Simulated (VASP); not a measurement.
# GaCo (Pm-3m) in VASP: settings compared, part 2 of 2

VASP 6.6.1. Earlier steps stand in the parts before.

## (4) Single point, r2SCAN+U, collinear spin, ferromagnetic start

This run uses another cell than the first one, of 12.63 Å³/atom.

Input file POSCAR:

```
GaCo
1.0
    2.9344457029      0.0000000000      0.0000000000
    0.0000000000      2.9344457029      0.0000000000
    0.0000000000      0.0000000000      2.9344457029
Ga Co
1 1
Direct
    0.5000000000      0.5000000000      0.5000000000
    0.0000000000      0.0000000000      0.0000000000
```

Input file INCAR.step1:

```
PREC = Accurate
ENCUT = 520
ISMEAR = -5
SIGMA = 0.05
LREAL = False
LASPH = True
NELM = 150
ISPIN = 2
MAGMOM = 0 2
LMAXMIX = 4
LDAU = True
LDAUTYPE = 2
LDAUL = -1 2
LDAUU = 0 6.2
LDAUJ = 0 0
NBANDS = 22
GGA = PE
ALGO = Normal
EDIFF = 1E-4
LWAVE = True
LCHARG = False
```

Input file INCAR.step2:

```
PREC = Accurate
ENCUT = 520
EDIFF = 1E-6
ISMEAR = -5
SIGMA = 0.05
LREAL = False
LASPH = True
NELM = 150
ALGO = Normal
ISIF = 2
LWAVE = False
LCHARG = True
ISPIN = 2
MAGMOM = 0 2
LORBIT = 11
LMAXMIX = 4
LDAU = True
LDAUTYPE = 2
LDAUL = -1 2
LDAUU = 0 6.2
LDAUJ = 0 0
LDAUPRINT = 1
METAGGA = R2SCAN
LMIXTAU = True
LELF = True
LVHAR = True
NBANDS = 22
ISTART = 1
```

Input file KPOINTS:

```
regular mesh
0
Gamma
  9 9 9
```

Potentials or basis: VASP PAW PBE potentials, release 64 (Ga_d, Co).

Started as:

```bash
> cat potpaw_PBE.64/Ga_d/POTCAR potpaw_PBE.64/Co/POTCAR > POTCAR
> cp INCAR.step1 INCAR
> mpirun -np 1 vasp_std > vasp.out
> cp INCAR.step2 INCAR
> mpirun -np 1 vasp_std > vasp.out
```

OUTCAR:

```text
PREC = Accurate
   ENCUT = 520
   EDIFF = 1E-6
   ISMEAR = -5
   LREAL = False
   LASPH = True
   NELM = 150
   ISIF = 2
   ISPIN = 2
   LORBIT = 11
   METAGGA = R2SCAN
   ISTART = 1

 ion  position               nearest neighbor table
   1  0.500  0.500  0.500-   2 2.54   2 2.54   2 2.54   2 2.54   2 2.54   2 2.54   2 2.54   2 2.54

   2  0.000  0.000  0.000-   1 2.54   1 2.54   1 2.54   1 2.54   1 2.54   1 2.54   1 2.54   1 2.54

  LATTYP: Found a simple cubic cell.
 ALAT       =     2.9344457029

  Lattice vectors:

 A1 = (   2.9344457029,   0.0000000000,   0.0000000000)
 A2 = (   0.0000000000,   2.9344457029,   0.0000000000)
 A3 = (   0.0000000000,   0.0000000000,   2.9344457029)

Analysis of symmetry for initial positions (statically):
=====================================================================
 Subroutine PRICEL returns:
 Original cell was already a primitive cell.

 Routine SETGRP: Setting up the symmetry group for a
 simple cubic supercell.

 Subroutine GETGRP returns: Found 48 space group operations
 (whereof 48 operations were pure point group operations)
 out of a pool of 48 trial point group operations.

The static configuration has the point symmetry O_h .

Analysis of symmetry for dynamics (positions and initial velocities):
=====================================================================
 Subroutine PRICEL returns:
 Original cell was already a primitive cell.

 Routine SETGRP: Setting up the symmetry group for a
 simple cubic supercell.

 Subroutine GETGRP returns: Found 48 space group operations
 (whereof 48 operations were pure point group operations)
 out of a pool of 48 trial point group operations.

The dynamic configuration has the point symmetry O_h .

Analysis of structural, dynamic, and magnetic symmetry:
=====================================================================
 Subroutine PRICEL returns:
 Original cell was already a primitive cell.

 Routine SETGRP: Setting up the symmetry group for a
 simple cubic supercell.

 Subroutine GETGRP returns: Found 48 space group operations
 (whereof 48 operations were pure point group operations)
 out of a pool of 48 trial point group operations.

The overall configuration has the point symmetry O_h .

 Subroutine INISYM returns: Found 48 space group operations
 (whereof 48 operations are pure point group operations),
 and found     1 'primitive' translations

----------------------------------------------------------------------------------------

                                     Primitive cell

  volume of cell :      25.2684

  direct lattice vectors                    reciprocal lattice vectors
[... 117 lines left out ...]
   J (eV)           for each species LDAUJ =   0.0  0.0
   METAGGA = R2SCAN    functional components
   LHFCALC =     F    Hartree Fock is set to
   AEXX    =    0.0000 exact exchange contribution
   IVDW    =     0    specifies the selected vdW correction
   LEPSILON=     F    determine dielectric tensor
   LRPA    =     F    only Hartree local field effects (RPA)
 spin polarized calculation
 Fermi weights with tetrahedron method with Bloechl corrections
  energy-cutoff  :      520.00
  volume of cell :       25.27
 maximum number of plane-waves:       697
 NGX is ok and might be reduce to    24

atom =   2  type =  2  l = 2

 onsite density matrix

spin component  1

  0.9303 -0.0000 -0.0000 -0.0000  0.0000
 -0.0000  0.9303  0.0000 -0.0000 -0.0000
 -0.0000  0.0000  0.9623  0.0000  0.0000
 -0.0000 -0.0000  0.0000  0.9303  0.0000
  0.0000 -0.0000  0.0000  0.0000  0.9623

spin component  2

  0.8984 -0.0000  0.0000 -0.0000  0.0000
 -0.0000  0.8984 -0.0000 -0.0000  0.0000
  0.0000 -0.0000  0.0367  0.0000  0.0000
 -0.0000 -0.0000  0.0000  0.8984 -0.0000
  0.0000  0.0000  0.0000 -0.0000  0.0367

 occupancies and eigenvectors

  o =  0.0367  v =  0.0000  0.0000  0.0000  0.0000  0.0000 -0.0000 -0.0000 -0.0391  0.0000  0.9992      0.0000  0.0000  0.0000  0.0000  0.0000  0.0000  0.0000  0.0000  0.0000  0.0000
  o =  0.0367  v =  0.0000  0.0000  0.0000  0.0000  0.0000 -0.0000 -0.0000  0.9992 -0.0000  0.0391      0.0000  0.0000  0.0000  0.0000  0.0000  0.0000  0.0000  0.0000  0.0000  0.0000
  o =  0.8984  v =  0.0000  0.0000  0.0000  0.0000  0.0000  0.0000  0.9920  0.0000 -0.1262  0.0000      0.0000  0.0000  0.0000  0.0000  0.0000  0.0000  0.0000  0.0000  0.0000  0.0000
  o =  0.8984  v =  0.0000  0.0000  0.0000  0.0000  0.0000  1.0000 -0.0000  0.0000 -0.0000  0.0000      0.0000  0.0000  0.0000  0.0000  0.0000  0.0000  0.0000  0.0000  0.0000  0.0000
  o =  0.8984  v =  0.0000  0.0000  0.0000  0.0000  0.0000 -0.0000 -0.1262 -0.0000 -0.9920  0.0000      0.0000  0.0000  0.0000  0.0000  0.0000  0.0000  0.0000  0.0000  0.0000  0.0000
  o =  0.9303  v =  0.0000  0.9285 -0.0000  0.3714 -0.0000  0.0000  0.0000  0.0000  0.0000  0.0000      0.0000  0.0000  0.0000  0.0000  0.0000  0.0000  0.0000  0.0000  0.0000  0.0000
  o =  0.9303  v =  0.0000 -0.3714  0.0000  0.9285  0.0000  0.0000  0.0000  0.0000  0.0000  0.0000      0.0000  0.0000  0.0000  0.0000  0.0000  0.0000  0.0000  0.0000  0.0000  0.0000
  o =  0.9303  v =  1.0000  0.0000  0.0000  0.0000  0.0000  0.0000  0.0000  0.0000  0.0000  0.0000      0.0000  0.0000  0.0000  0.0000  0.0000  0.0000  0.0000  0.0000  0.0000  0.0000
  o =  0.9623  v =  0.0000  0.0000  0.0203 -0.0000  0.9998  0.0000  0.0000  0.0000  0.0000  0.0000      0.0000  0.0000  0.0000  0.0000  0.0000  0.0000  0.0000  0.0000  0.0000  0.0000
  o =  0.9623  v =  0.0000  0.0000  0.9998  0.0000 -0.0203  0.0000  0.0000  0.0000  0.0000  0.0000      0.0000  0.0000  0.0000  0.0000  0.0000  0.0000  0.0000  0.0000  0.0000  0.0000

 number of electron      21.9999991 magnetization       1.9705683

 Free energy of the ion-electron system (eV)
  ---------------------------------------------------
  ext. energy  EPLUGINS =         0.00000000
  ---------------------------------------------------
  free energy    TOTEN  =       -21.55893510 eV

  energy without entropy =      -21.55893510  energy(sigma->0) =      -21.55893510

 E-fermi :  10.0364     XC(G=0): -14.0716

 val. band max:       10.5360219706   @ k =   0.3333   0.3333   0.3333
 cond. band min:       9.7494887399   @ k =   0.2222   0.2222   0.2222
 fundamental gap:     -0.7865332307
 Fermi energy:        10.0364442791

 spin component 1

 k-point     1 :       0.0000    0.0000    0.0000
  band No.  band energies     occupation
      1      -6.4590      1.00000
      2      -6.4590      1.00000
      3      -6.1352      1.00000
      4      -6.1352      1.00000
      5      -6.1352      1.00000
      6      -3.2434      1.00000
[... 1193 lines left out ...]
     21      32.6098      0.00000
     22      34.5079      0.00000

 [... further k-points ...]

------------------------ aborting loop because EDIFF is reached ----------------------------------------

  FORCE on cell =-STRESS in cart. coord.  units (eV):
  Direction    XX          YY          ZZ          XY          YZ          ZX
  --------------------------------------------------------------------------------------
  -------------------------------------------------------------------------------------
  Total        2.1626909      2.1626909      2.1626909      0.0000000      0.0000000      0.0000000
  in kB      137.1282113    137.1282113    137.1282113      0.0000000      0.0000000      0.0000000
  external PRESSURE =     137.1282113 kB  Pullay stress =       0.0000000 kB

 VOLUME and BASIS-vectors are now :
 -----------------------------------------------------------------------------
  energy-cutoff  :      520.00
  volume of cell :       25.27
      direct lattice vectors                 reciprocal lattice vectors
     2.934445703  0.000000000  0.000000000     0.340779861  0.000000000  0.000000000
     0.000000000  2.934445703  0.000000000     0.000000000  0.340779861  0.000000000
     0.000000000  0.000000000  2.934445703     0.000000000  0.000000000  0.340779861

 POSITION                                       TOTAL-FORCE (eV/Angst)
 -----------------------------------------------------------------------------------
      1.46722      1.46722      1.46722         0.000000      0.000000      0.000000
      0.00000      0.00000      0.00000         0.000000      0.000000      0.000000
 -----------------------------------------------------------------------------------
    total drift:                                0.000000      0.000000     -0.000000

  FREE ENERGIE OF THE ION-ELECTRON SYSTEM (eV)
  ---------------------------------------------------
  free  energy   TOTEN  =       -21.5589351041 eV

  energy  without entropy=      -21.5589351041  energy(sigma->0) =      -21.55893510

 total charge

# of ion       s       p       d       tot
------------------------------------------
    1        0.851   0.889  10.019  11.759
    2        0.404   0.489   7.454   8.348
--------------------------------------------------
tot          1.256   1.378  17.473  20.107

 magnetization (x)

# of ion       s       p       d       tot
------------------------------------------
    1        0.009  -0.027  -0.005  -0.023
    2        0.021   0.022   1.944   1.987
--------------------------------------------------
tot          0.030  -0.005   1.939   1.964
```

It took 79 s on 1 thread of AMD EPYC 9R45 (Zen 5), shared host; peak memory 0.15 GiB.

What came out:

```yaml
Free_energy: -21.5589 eV
Pressure: 13.7 GPa
Band_gap_on_the_k_mesh: zero (filled and empty bands overlap)
Net_moment: 1.97 μB per cell
Site_moments: Ga -0.02; Co +1.99 μB
Valence_electrons_inside_the_program's_atomic_spheres: Ga 11.76; Co 8.35
```

Eigenvalues of the final occupation matrices:
| site | spin | trace | eigenvalues |
| --- | --- | --- | --- |
| site 2 d | 1 | 4.72 | 0.93 0.93 0.93 0.96 0.96 |
| site 2 d | 2 | 2.77 | 0.04 0.04 0.90 0.90 0.90 |

Caveat: the cell stands under pressure; the PAW data sets were made with another functional, which shifts forces and pressure a little; the U is typed as a test and isn't derived for this compound; tetrahedron occupations give inexact forces and stress in metals. The state reached can hang on the start; a lower one may exist.

## (5) Relaxation of cell and atoms, revPBE+U, collinear spin, ferromagnetic start

This run uses another cell than the first one, of 11.92 Å³/atom.

Input file INCAR:

```
  ALGO = Normal
  EDIFF = 1E-7
  EDIFFG = -0.01
  ENCUT = 690
  GGA = RE
  GGA_COMPAT = False
  IBRION = 2
  ISIF = 3
  ISMEAR = 1
  ISPIN = 2
  LASPH = True
  LCHARG = False
  LDAU = True
  LDAUJ = 0 0
  LDAUL = -1 2
  LDAUPRINT = 1
  LDAUTYPE = 2
  LDAUU = 0 3.5
  LMAXMIX = 4
  LORBIT = 11
  LREAL = False
  LWAVE = False
  MAGMOM = 0 0.43
  NELM = 200
  NELMIN = 4
  NSW = 60
  PREC = Accurate
  SIGMA = 0.2
```

Input file KPOINTS:

```
k-points
0
Gamma
  9 9 9
```

Input file POSCAR:

```
GaCo
1.0
    2.8780000000      0.0000000000      0.0000000000
    0.0000000000      2.8780000000      0.0000000000
    0.0000000000      0.0000000000      2.8780000000
Ga Co
1 1
Direct
    0.5000000000      0.5000000000      0.5000000000
    0.0000000000      0.0000000000      0.0000000000
```

Potentials or basis: VASP PAW PBE potentials, release 64 (Ga_d, Co_sv).

Started as:

```bash
> cat potpaw_PBE.64/Ga_d/POTCAR potpaw_PBE.64/Co_sv/POTCAR > POTCAR
> mpirun -np 1 vasp_std > vasp.out
```

Run time: 4.6 min. Hardware: 1 thread of Intel Xeon Platinum 8488C (Sapphire Rapids), shared host; peak memory 0.21 GiB.

It converged, with:

* Free energy: -6.1639 eV
* Relaxed volume: 12.06 Å³/atom
* Relaxed cell: a = 2.889 Å, b = 2.889 Å, c = 2.889 Å, α = 90.00°, β = 90.00°, γ = 90.00°
* Space group after relaxing (to 0.1 Å): Pm-3m (No. 221)
* Ionic steps: 6
* Pressure after relaxing: 0.0 GPa
* Band gap on the k mesh: zero (filled and empty bands overlap)
* Net moment: 0.00 μB per cell
* Valence electrons inside the program's atomic spheres: Ga 11.75; Co 15.23

Step by step:
| step | energy change (eV) | largest force (eV/Å) | pressure (GPa) | volume (Å³) |
| --- | --- | --- | --- | --- |
| 1 | 0.0000 | 0.0000 | 8.41 | 23.84 |
| 2 | 0.2049 | 0.0000 | -11.37 | 26.06 |
| 3 | 0.1387 | 0.0000 | -4.09 | 24.72 |
| 4 | 0.1328 | 0.0000 | -2.21 | 24.42 |
| 5 | 0.1308 | 0.0000 | -0.35 | 24.15 |
| 6 | 0.1307 | 0.0000 | 0.00 | 24.11 |

Final structure:
```yaml
crystal:
  lattice:
    - [2.88901, 0.00000, 0.00000]
    - [0.00000, 2.88901, 0.00000]
    - [0.00000, 0.00000, 2.88901]
  atoms:
    - { symbol: Ga, position: [0.50000, 0.50000, 0.50000] }
    - { symbol: Co, position: [0.00000, 0.00000, 0.00000] }
```

Levels at points of the mesh, in eV from the Fermi level:
Spin up:
| k point | band 13 | band 14 | band 15 | band 16 | band 17 | band 18 |
| --- | --- | --- | --- | --- | --- | --- |
| (0.00, 0.00, 0.00) | -1.27 | -1.27 | -1.27 | 5.13 | 5.13 | 5.13 |
Spin down:
```tsv
k point	band 11	band 12	band 13	band 14	band 15	band 16	band 17	band 18	band 19
(0.00, 0.00, 0.00)	-2.49	-2.49	-1.27	-1.27	-1.27	5.13	5.13	5.13	10.88
```

Eigenvalues of the final occupation matrices:
```tsv
site	spin	trace	eigenvalues
site 2 d	1	3.50	0.59 0.59 0.77 0.77 0.77
site 2 d	2	3.50	0.59 0.59 0.77 0.77 0.77
```

Caveat: the PAW data sets were made with another functional, which shifts forces and pressure a little; the U is typed as a test and isn't derived for this compound. The state reached can hang on the start; a lower one may exist.

## (6) Single point, PBE+U, collinear spin, ferromagnetic start (12.87 Å³/atom)

This run uses another cell than the first one, of 12.87 Å³/atom.

Input file INCAR:

```
  PREC = Accurate
  ENCUT = 600
  EDIFF = 1E-6
  ISMEAR = -1
  SIGMA = 0.025
  LREAL = F
  LASPH = T
  NELM = 200
  ALGO = Normal
  ISIF = 2
  LWAVE = F
  LCHARG = F
  ISPIN = 2
  MAGMOM = -0.03 2.06
  LORBIT = 11
  LMAXMIX = 4
  LDAU = T
  LDAUTYPE = 2
  LDAUL = -1 2
  LDAUU = 0 6.2
  LDAUJ = 0 0
  LDAUPRINT = 1
  GGA = PE
  NBANDS = 22
  GGA_COMPAT = F
```

Input file KPOINTS:

```
regular mesh
0
Gamma
  9 9 9
```

Input file POSCAR:

```
GaCo
1.0
    2.9527864600      0.0000000000      0.0000000000
    0.0000000000      2.9527864600      0.0000000000
    0.0000000000      0.0000000000      2.9527864600
Ga Co
1 1
Direct
    0.5000000000      0.5000000000      0.5000000000
    0.0000000000      0.0000000000      0.0000000000
```

Potentials or basis: VASP PAW PBE potentials, release 64 (Ga_d, Co).

Started as:

```bash
> cat potpaw_PBE.64/Ga_d/POTCAR potpaw_PBE.64/Co/POTCAR > POTCAR
> mpirun -np 1 vasp_std > vasp.out
```

It took 44 s on 1 thread of Intel Xeon Platinum 8259CL at 2.50GHz (Skylake/Cascade Lake), shared host; peak memory 0.17 GiB.

It converged, with:

| Property | Result |
| --- | --- |
| Free energy | -6.2339 eV |
| Pressure | 14.0 GPa |
| Net moment | 1.88 μB per cell |
| Site moments | Ga -0.03; Co +1.90 μB |
| Valence electrons inside the program's atomic spheres | Ga 11.75; Co 8.31 |

Levels at points of the mesh, in eV from the Fermi level:
Spin up:
```csv
k point,band 10,band 11,band 12,band 13,band 14,band 15
"(0.00, 0.00, 0.00)",-4.39,-4.39,4.15,4.15,4.15,8.45
```
Spin down:
```csv
k point,band 6,band 7,band 8,band 9,band 10,band 11,band 12,band 13,band 14,band 15
"(0.00, 0.00, 0.00)",-12.20,-3.11,-3.11,-3.11,0.53,0.53,4.17,4.17,4.17,10.81
```

Eigenvalues of the final occupation matrices:
| site | spin | trace | eigenvalues |
| --- | --- | --- | --- |
| site 2 d | 1 | 4.69 | 0.93 0.93 0.93 0.96 0.96 |
| site 2 d | 2 | 2.80 | 0.06 0.06 0.89 0.89 0.89 |

Caveat: the cell stands under pressure; the U is typed as a test and isn't derived for this compound. The state reached can hang on the start; a lower one may exist.

## (7) The runs side by side

```tsv
task	level	potentials or basis	U	cell	cutoff (eV)	smearing	gap on the mesh (eV)	pressure (GPa)	moment (μB)
single point	r2SCAN+U	VASP PAW PBE potentials, release 64 (Ga_d, Co)	Co d U = 6.2 eV	a = 2.897 Å, 2 atoms	520	tetrahedron	none	19.9	1.93
single point	r2SCAN+U	VASP PAW PBE potentials, release 64 (Ga_d, Co)	Co d U = 6.2 eV	a = 2.916 Å, 2 atoms	520	tetrahedron	none	16.8	1.95
single point	r2SCAN+U	VASP PAW PBE potentials, release 64 (Ga_d, Co)	Co d U = 6.2 eV	a = 2.934 Å, 2 atoms	520	tetrahedron	none	13.7	1.97
relaxation of cell and atoms	revPBE+U	VASP PAW PBE potentials, release 64 (Ga_d, Co_sv)	Co d U = 3.5 eV	relaxed from a = 2.878 Å, 2 atoms	690	methfessel-paxton 0.2 eV	none	0.0	0.00
single point	PBE+U	VASP PAW PBE potentials, release 64 (Ga_d, Co)	Co d U = 6.2 eV	a = 2.953 Å, 2 atoms	600	fermi-dirac 0.025 eV	none	14.0	1.88
```

Alike in all rows: spin collinear, ferromagnetic start; k mesh 9 × 9 × 9.

Caveats: the U is typed as a test and isn't derived for this compound; the cell stands under pressure (at least some runs); the PAW data sets were made with another functional, which shifts forces and pressure a little (at least some runs); tetrahedron occupations give inexact forces and stress in metals (at least some runs).

Absolute energies hang on the potentials; compare differences alone.

The gap in the log of VASP goes by the Fermi energy; the results here count the filled bands.